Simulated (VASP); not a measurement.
# B24HN24 (a cell with a defect) in VASP: notebook

Runs on B24HN24 (a cell with a defect). Level: PBE. Tasks: single point.

Program: VASP 6.6.1. These are calculated values, not measurements. Logs are shortened: lines on timing, memory, paths and dates and some standing lists are left out, and cuts for length are marked.

## 1. The cell of the first run

The cell holds a defect, 49 atoms: a = 6.118 Å, b = 6.118 Å, c = 8.750 Å, α = 109.49°, β = 109.49°, γ = 92.61°.

## 2. Single point, PBE, collinear spin

File INCAR:

```
SYSTEM = B24HN24
ALGO = Normal
EDIFF = 1E-6
ENCUT = 520
GGA = PE
GGA_COMPAT = .FALSE.
ISIF = 2
ISMEAR = 0
ISPIN = 2
KPAR = 2
LASPH = .TRUE.
LCHARG = .FALSE.
LORBIT = 11
LREAL = Auto
LWAVE = .FALSE.
MAGMOM = 0 0 0 0 0 0 0 0 0 0 0 0 0.01 0 0 0 0.01 0 0 0 0.01 0 0 0 0 0 0 0 0 0 0 0.02 0 0.03 0.02 0 0 0.01 0 0 0 0.01 0 0.04 0.04 0.01 0.04 0 0.42
NBANDS = 130
NCORE = 2
NELM = 200
PREC = Accurate
SIGMA = 0.05
```

File KPOINTS:

```
k-points
0
G
  2 2 2
  0 0 0
```

File POSCAR:

```
B24HN24
1.0
   -3.8309090000      2.2117770000     -4.2268550000
    3.8309090000     -2.2117770000     -4.2268550000
   -3.8309090000     -6.6353300000      4.2268550000
B N H
24 24 1
Direct
    0.6654788631      0.3323843039     -0.0017057610
    0.1659931097      0.8331415677     -0.0009639132
    0.8327500177      0.0002305373      0.8324689550
    0.3330010127      0.5004761294      0.8329936074
   -0.0000796787      0.6668168063      0.6671637117
    0.4996919374      0.1668210618      0.6664310587
    0.1659814005      0.3341040454      0.4997543463
    0.6659321266      0.8327415766      0.4988217899
    0.3314644833      0.0006462138      0.3327205995
    0.8312405460      0.5010450003      0.3327322780
    0.4998233995      0.6666878193      0.1666392905
   -0.0010577231      0.1670856083      0.1656978403
    0.5820058777      0.9176526972     -0.0023692452
    0.0827782219      0.4168573347     -0.0006407129
    0.7491995159      0.5837524953      0.8328101008
    0.2491019604      0.0836596942      0.8326179492
    0.9171061909      0.2527283297      0.6678108113
    0.4161380633      0.7501930728      0.6660648161
    0.0852570017      0.9186578183      0.5006769928
    0.5822852587      0.4158360583      0.5003680358
    0.2497849214      0.5824158086      0.3327264536
    0.7497680393      0.0863185179      0.3327224391
    0.4146500224      0.2482259051      0.1650732261
    0.9172598052      0.7507187393      0.1647527231
    0.8532468296      0.5207883083     -0.0008010100
    0.3524113668      0.0197986110     -0.0014350035
    0.0202131811      0.1877623047      0.8329590254
    0.5199752617      0.6875163172      0.8324823358
    0.1867698364      0.8542908359      0.6662360852
    0.6865625422      0.3539376540      0.6668717396
    0.3532371070      0.5205066735      0.4996323943
    0.8554290132      0.0251163550      0.5015218932
    0.5194061207      0.1872549288      0.3327238843
    0.0228783739      0.6873497783      0.3327185409
    0.6866319983      0.8563341185      0.1639265438
    0.1863273675      0.3536087492      0.1658097721
    0.7699772626      0.1042586093     -0.0014420119
    0.2693062165      0.6039583867     -0.0010689633
    0.9367017850      0.7710426091      0.8331001879
    0.4363291110      0.2706809552      0.8323599147
    0.1041532833      0.4384230978      0.6668966647
    0.6031157578      0.9377384598      0.6665298764
    0.2703356911      0.1051026756      0.4998609066
    0.7701749460      0.6013001902      0.5026954321
    0.4312119088      0.7712400484      0.3327237580
    0.9370483466      0.2709101184      0.3327246672
    0.6002089842      0.4313575306      0.1627682671
    0.1031912807      0.9379866434      0.1655955395
    0.7384412009      0.7399634348      0.3326622127
```

Potentials or basis: VASP PAW PBE potentials, release 64 (B, N, H).

Started as:

```bash
> cat potpaw_PBE.64/B/POTCAR potpaw_PBE.64/N/POTCAR potpaw_PBE.64/H/POTCAR > POTCAR
> mpirun -np 4 vasp_std > vasp.out
```

OUTCAR:

```text
SYSTEM = B24HN24
   EDIFF = 1E-6
   ENCUT = 520
   GGA = PE
   ISIF = 2
   ISMEAR = 0
   ISPIN = 2
   LASPH = .TRUE.
   LORBIT = 11
   LREAL = Auto
   NELM = 200
   PREC = Accurate

 ion  position               nearest neighbor table
   1  0.665  0.332  0.998-  47 1.56  37 1.56  40 1.56  25 1.59
   2  0.166  0.833  0.999-  39 1.56  38 1.56  48 1.57  26 1.58
   3  0.833  0.000  0.832-  37 1.56  42 1.56  39 1.57  27 1.58
   4  0.333  0.500  0.833-  41 1.56  38 1.56  40 1.57  28 1.58
   5  1.000  0.667  0.667-  44 1.56  41 1.56  39 1.56  29 1.59
   6  0.500  0.167  0.666-  40 1.56  42 1.56  43 1.57  30 1.58
[... 40 lines left out ...]
  47  0.600  0.431  0.163-   1 1.56  23 1.57  10 1.58  11 1.59
  48  0.103  0.938  0.166-   9 1.57  12 1.57   2 1.57  24 1.57
  49  0.738  0.740  0.333-

  LATTYP: Found a face centered orthorhombic cell.
 ALAT       =     8.4537100000
 B/A-ratio  =     1.0465353114
 C/A-ratio  =     1.8126523958

  Lattice vectors:

 A1 = (   0.0000000000,  -8.8471070000,   0.0000000000)
 A2 = (  -3.8309090000,  -6.6353300000,  -4.2268550000)
 A3 = (   3.8309090000,  -2.2117770000,  -4.2268550000)

Analysis of symmetry for initial positions (statically):
=====================================================================
 Subroutine PRICEL returns:
 Original cell was already a primitive cell.

 Routine SETGRP: Setting up the symmetry group for a
 face centered orthorhombic supercell.

 Subroutine GETGRP returns: Found  1 space group operations
 (whereof  1 operations were pure point group operations)
 out of a pool of  8 trial point group operations.

The static configuration has the point symmetry C_1 .

Analysis of symmetry for dynamics (positions and initial velocities):
=====================================================================
 Subroutine PRICEL returns:
 Original cell was already a primitive cell.

 Routine SETGRP: Setting up the symmetry group for a
 face centered orthorhombic supercell.

 Subroutine GETGRP returns: Found  1 space group operations
 (whereof  1 operations were pure point group operations)
 out of a pool of  8 trial point group operations.

The dynamic configuration has the point symmetry C_1 .

Analysis of structural, dynamic, and magnetic symmetry:
=====================================================================
 Subroutine PRICEL returns:
 Original cell was already a primitive cell.

[... 226 lines left out ...]
  ---------------------------------------------------
  ext. energy  EPLUGINS =         0.00000000
  ---------------------------------------------------
  free energy    TOTEN  =      -416.30132122 eV

  energy without entropy =     -416.30132122  energy(sigma->0) =     -416.30132122

 E-fermi :   9.8943     XC(G=0): -12.8009

 val. band max:        9.5913036698   @ k =   0.5000   0.5000   0.0000
 cond. band min:      10.4231141423   @ k =   0.0000   0.0000   0.0000
 fundamental gap:      0.8318104726
 Fermi energy:         9.8943437956

 spin component 1

 k-point     1 :       0.0000    0.0000    0.0000
  band No.  band energies     occupation
      1     -12.8920      1.00000
      2     -11.1836      1.00000
      3     -11.1003      1.00000
      4      -9.9790      1.00000
      5      -9.8123      1.00000
      6      -9.7954      1.00000
[... 877 lines left out ...]
    107      15.9601      0.00000
    108      16.2251      0.00000
 Fermi energy:         9.8943437956

 spin component 2

 k-point     1 :       0.0000    0.0000    0.0000
  band No.  band energies     occupation
      1     -12.8508      1.00000
      2     -11.1271      1.00000
      3     -11.0804      1.00000
      4      -9.8709      1.00000
      5      -9.7833      1.00000
      6      -9.7829      1.00000
[... 877 lines left out ...]
    107      15.9880      0.00000
    108      16.2415      0.00000
 [bands above 108 left out]

------------------------ aborting loop because EDIFF is reached ----------------------------------------

  FORCE on cell =-STRESS in cart. coord.  units (eV):
  Direction    XX          YY          ZZ          XY          YZ          ZX
  --------------------------------------------------------------------------------------
  -------------------------------------------------------------------------------------
  Total        6.4610716      6.4213437      5.9604028     -0.0336972     -0.0396040      0.0549021
  in kB       36.1297268     35.9075715     33.3300319     -0.1884316     -0.2214619      0.3070077
  external PRESSURE =      35.1224434 kB  Pullay stress =       0.0000000 kB

 VOLUME and BASIS-vectors are now :
 -----------------------------------------------------------------------------
  energy-cutoff  :      520.00
  volume of cell :      286.52
      direct lattice vectors                 reciprocal lattice vectors
    -3.830909000  2.211777000 -4.226855000    -0.130517326  0.000000000 -0.118291259
     3.830909000 -2.211777000 -4.226855000     0.065258656 -0.113031299 -0.118291259
    -3.830909000 -6.635330000  4.226855000    -0.065258671 -0.113031299  0.000000000

 POSITION                                       TOTAL-FORCE (eV/Angst)
 -----------------------------------------------------------------------------------
     -5.10043     -5.88728      0.00182        -0.000089      0.000131      0.000306
     -1.27143     -8.10452     -0.00042         0.003603      0.000072     -0.004757
     -6.37842     -3.68236     -0.00216        -0.005291     -0.001683     -0.000923
     -2.54954     -5.89761     -0.00204         0.001224      0.005283     -0.004641
     -3.83193     -3.69010     -4.22505         0.000319      0.001694      0.001874
     -3.82823     -3.68575     -0.00035         0.003762      0.001501     -0.006179
[... 41 lines left out ...]
      2.56364     -2.94516     -3.70096         0.001628     -0.001539      0.003019
     -1.26857     -2.21069     -4.84289        -0.000272     -0.003649      0.002096
 -----------------------------------------------------------------------------------
    total drift:                               -0.003303      0.010554      0.001899

  FREE ENERGIE OF THE ION-ELECTRON SYSTEM (eV)
  ---------------------------------------------------
  free  energy   TOTEN  =      -416.3013212187 eV

  energy  without entropy=     -416.3013212187  energy(sigma->0) =     -416.30132122

 total charge

# of ion       s       p       d       tot
------------------------------------------
    1        0.676   1.353   0.000   2.028
    2        0.675   1.351   0.000   2.026
    3        0.674   1.348   0.000   2.023
    4        0.675   1.348   0.000   2.023
    5        0.676   1.353   0.000   2.028
    6        0.675   1.351   0.000   2.026
[... 41 lines left out ...]
   48        1.215   2.758   0.000   3.972
   49        0.537   0.035   0.000   0.572
--------------------------------------------------
tot         45.877  98.373   0.000 144.250

 magnetization (x)

# of ion       s       p       d       tot
------------------------------------------
    1        0.001   0.001   0.000   0.002
    2        0.000   0.001   0.000   0.001
    3        0.000   0.001   0.000   0.001
    4        0.000   0.001   0.000   0.001
    5        0.001   0.001   0.000   0.002
    6        0.000   0.001   0.000   0.001
[... 41 lines left out ...]
   48        0.000   0.001   0.000   0.001
   49        0.325   0.004   0.000   0.329
--------------------------------------------------
tot          0.396   0.279   0.000   0.675
```

It took 4.1 min on 4 MPI ranks of AMD EPYC 7R13 (Zen 3), shared host; peak memory 0.44 GiB.

What came out:

| Property | Result |
| --- | --- |
| Free energy | -416.3013 eV |
| Pressure | 3.5 GPa |
| Largest force | 0.020 eV/Å |
| Band gap on the k mesh | 0.83 eV |
| Net moment | 1.00 μB per cell |
| Site moments | B +0.00, -0.00, +0.02 (each value once); N +0.00, +0.03, +0.01, +0.04 (each value once); H +0.33 μB |
| Valence electrons inside the program's atomic spheres | B 2.03, 2.02, 1.99, 2.01, 2.04 (each value once); N 3.97, 3.95, 3.96 (each value once); H 0.57 |

Forces on the atoms (eV/Å):
```
B    0.000  0.000  0.000
B    0.004  0.000 -0.005
B   -0.005 -0.002 -0.001
B    0.001  0.005 -0.005
B    0.000  0.002  0.002
B    0.004  0.002 -0.006
B   -0.003 -0.002 -0.002
B    0.003  0.017 -0.010
B   -0.005  0.000  0.001
B    0.008 -0.005 -0.011
B   -0.015 -0.006 -0.008
B   -0.001  0.005 -0.004
B    0.002  0.000 -0.005
B   -0.002 -0.003  0.000
B    0.000  0.002 -0.001
B   -0.005 -0.003 -0.001
B    0.004 -0.001 -0.005
B   -0.001 -0.001  0.000
B    0.001 -0.002  0.002
B   -0.002 -0.004 -0.003
B    0.004  0.000 -0.007
B    0.004 -0.004  0.000
B    0.001  0.002  0.001
B   -0.004  0.003 -0.001
N    0.001 -0.001  0.003
N    0.000 -0.001  0.004
N   -0.002  0.001  0.003
N   -0.001  0.000  0.002
N    0.001 -0.002  0.000
N   -0.001 -0.002  0.004
N   -0.002  0.000  0.001
N   -0.002  0.009  0.011
N    0.001  0.001  0.000
N    0.005 -0.003  0.009
N   -0.005 -0.003  0.012
N    0.000  0.002  0.002
N    0.001  0.002  0.000
N   -0.002  0.001  0.004
N    0.001 -0.002  0.001
N    0.001  0.001  0.004
N   -0.001 -0.002  0.002
N    0.001  0.002  0.003
N    0.004 -0.001  0.002
N    0.008  0.003 -0.001
N   -0.005  0.001 -0.005
N    0.001 -0.001  0.002
N    0.002 -0.005  0.000
N    0.002 -0.002  0.003
H    0.000 -0.004  0.002
```

Stress tensor (GPa, compression positive):
```
 3.61 -0.02  0.03
-0.02  3.59 -0.02
 0.03 -0.02  3.33
```

Caveat: the k points lie up to 0.55 Å⁻¹ apart.

## 3. Single point, PBE, collinear spin

File INCAR:

```
PREC     = Accurate       # precision mode
ENCUT    = 520            # plane-wave cutoff, eV
EDIFF    = 1E-6           # SCF threshold, eV
ISMEAR   = 0              # smearing method
SIGMA    = 0.05           # smearing width, eV
LREAL    = Auto         
LASPH    = True           # aspherical terms in the spheres
NELM     = 200            # most SCF steps
ALGO     = Normal         # electronic algorithm
ISIF     = 2              # what is computed and relaxed
LWAVE    = False          # write WAVECAR
LCHARG   = True           # write CHGCAR
ISPIN    = 2              # spin polarisation
MAGMOM   = 0 0 0 0 0 0 0 0.2 0 0.2 0.2 0 0 0 0 0 0 0 0 0 0 0 0 0 0 0 0 0 0 0 0 0.2 0 0.2 0.2 0 0 0 0 0 0 0 0 0 0 0 0 0 0.42 # initial moments
LORBIT   = 11             # projections on sites
GGA      = PE             # functional
LVHAR    = True         
NBANDS   = 130            # bands
GGA_COMPAT= False        
KPAR     = 2            
NCORE    = 2
```

File KPOINTS:

```
regular mesh
0
Gamma
  2 2 2
```

POSCAR is that of step 2.

Potentials or basis: VASP PAW PBE potentials, release 64 (B, N, H).

Started as:

```bash
> cat potpaw_PBE.64/B/POTCAR potpaw_PBE.64/N/POTCAR potpaw_PBE.64/H/POTCAR > POTCAR
> mpirun -np 4 vasp_std > vasp.out
```

Wall time 6.7 min (4 MPI ranks of Intel Xeon Platinum 8488C (Sapphire Rapids), shared host); peak memory 0.45 GiB.

The run converged. Its results:

```yaml
Free_energy: -416.3013 eV
Pressure: 3.5 GPa
Largest_force: 0.020 eV/Å
Band_gap_on_the_k_mesh: 0.83 eV
Net_moment: 1.00 μB per cell
Site_moments: B +0.00, -0.00, +0.02 (each value once); N +0.00, +0.03, +0.01, +0.04 (each value once); H +0.33 μB
Valence_electrons_inside_the_program's_atomic_spheres: B 2.03, 2.02, 1.99, 2.01, 2.04 (each value once); N 3.97, 3.95, 3.96 (each value once); H 0.57
```

Forces on the atoms (eV/Å):
```
B    0.000  0.000  0.000
B    0.004  0.000 -0.005
B   -0.005 -0.002 -0.001
B    0.001  0.005 -0.005
B    0.000  0.002  0.002
B    0.004  0.002 -0.006
B   -0.003 -0.002 -0.002
B    0.003  0.017 -0.010
B   -0.005  0.000  0.001
B    0.008 -0.005 -0.011
B   -0.015 -0.006 -0.008
B   -0.001  0.005 -0.004
B    0.002  0.000 -0.005
B   -0.002 -0.003  0.000
B    0.000  0.002 -0.001
B   -0.005 -0.003 -0.001
B    0.004 -0.001 -0.005
B   -0.001 -0.001  0.000
B    0.001 -0.002  0.002
B   -0.002 -0.004 -0.003
B    0.004  0.000 -0.007
B    0.004 -0.004  0.000
B    0.001  0.002  0.001
B   -0.004  0.003 -0.001
N    0.001 -0.001  0.003
N    0.000 -0.001  0.004
N   -0.002  0.001  0.003
N   -0.001  0.000  0.002
N    0.001 -0.002  0.000
N   -0.001 -0.002  0.004
N   -0.002  0.000  0.001
N   -0.002  0.009  0.011
N    0.001  0.001  0.000
N    0.005 -0.003  0.009
N   -0.005 -0.003  0.012
N    0.000  0.002  0.002
N    0.001  0.002  0.000
N   -0.002  0.001  0.004
N    0.001 -0.002  0.001
N    0.001  0.001  0.004
N   -0.001 -0.002  0.002
N    0.001  0.002  0.003
N    0.004 -0.001  0.002
N    0.008  0.003 -0.001
N   -0.005  0.001 -0.005
N    0.001 -0.001  0.002
N    0.002 -0.005  0.000
N    0.002 -0.002  0.003
H    0.000 -0.004  0.002
```

Stress tensor (GPa, compression positive):
```
 3.61 -0.02  0.03
-0.02  3.59 -0.02
 0.03 -0.02  3.33
```

Levels at points of the mesh, in eV from the valence-band top:
Spin up:
```
           k point  band 93  band 94  band 95  band 96  band 97  band 98  band 99  band 100  band 101  band 102
(0.00, 0.00, 0.00)    -4.08    -2.43    -2.12    -2.12    -0.73     3.06     3.54      4.38      4.44      4.44
(0.50, 0.00, 0.00)    -3.58    -3.57    -3.14    -3.12    -0.05     4.89     4.90      4.93      4.94      4.96
(0.00, 0.50, 0.50)    -3.58    -3.57    -3.14    -3.12    -0.54     4.93     4.94      4.96      4.96      4.99
(0.00, 0.50, 0.00)    -3.58    -3.57    -3.14    -3.12    -0.54     4.93     4.94      4.96      4.96      4.99
(0.50, 0.00, 0.50)    -3.58    -3.57    -3.14    -3.12    -0.05     4.89     4.90      4.93      4.94      4.96
(0.50, 0.50, 0.00)    -3.77    -3.74    -3.26    -3.24     0.00     5.08     5.16      5.19      5.22      5.24
(0.00, 0.00, 0.50)    -2.90    -2.82    -2.69    -2.67    -0.64     4.12     4.21      4.22      4.61      5.16
(0.50, 0.50, 0.50)    -3.30    -3.30    -3.27    -3.27    -0.04     4.41     4.50      4.54      4.91      5.80
```
Spin down:
| k point | band 94 | band 95 | band 96 | band 97 | band 98 | band 99 |
| --- | --- | --- | --- | --- | --- | --- |
| (0.00, 0.00, 0.00) | -2.40 | -2.10 | -2.10 | 0.83 | 3.07 | 3.64 |
| (0.50, 0.00, 0.00) | -3.55 | -3.11 | -3.10 | 1.66 | 4.91 | 4.92 |
| (0.00, 0.50, 0.50) | -3.55 | -3.11 | -3.10 | 1.17 | 4.95 | 4.95 |
| (0.00, 0.50, 0.00) | -3.55 | -3.11 | -3.10 | 1.17 | 4.95 | 4.95 |
| (0.50, 0.00, 0.50) | -3.55 | -3.11 | -3.10 | 1.66 | 4.91 | 4.92 |
| (0.50, 0.50, 0.00) | -3.72 | -3.24 | -3.22 | 1.73 | 5.10 | 5.18 |
| (0.00, 0.00, 0.50) | -2.81 | -2.66 | -2.66 | 1.03 | 4.14 | 4.22 |
| (0.50, 0.50, 0.50) | -3.29 | -3.25 | -3.25 | 1.68 | 4.43 | 4.52 |

Caveat: the k points lie up to 0.55 Å⁻¹ apart.
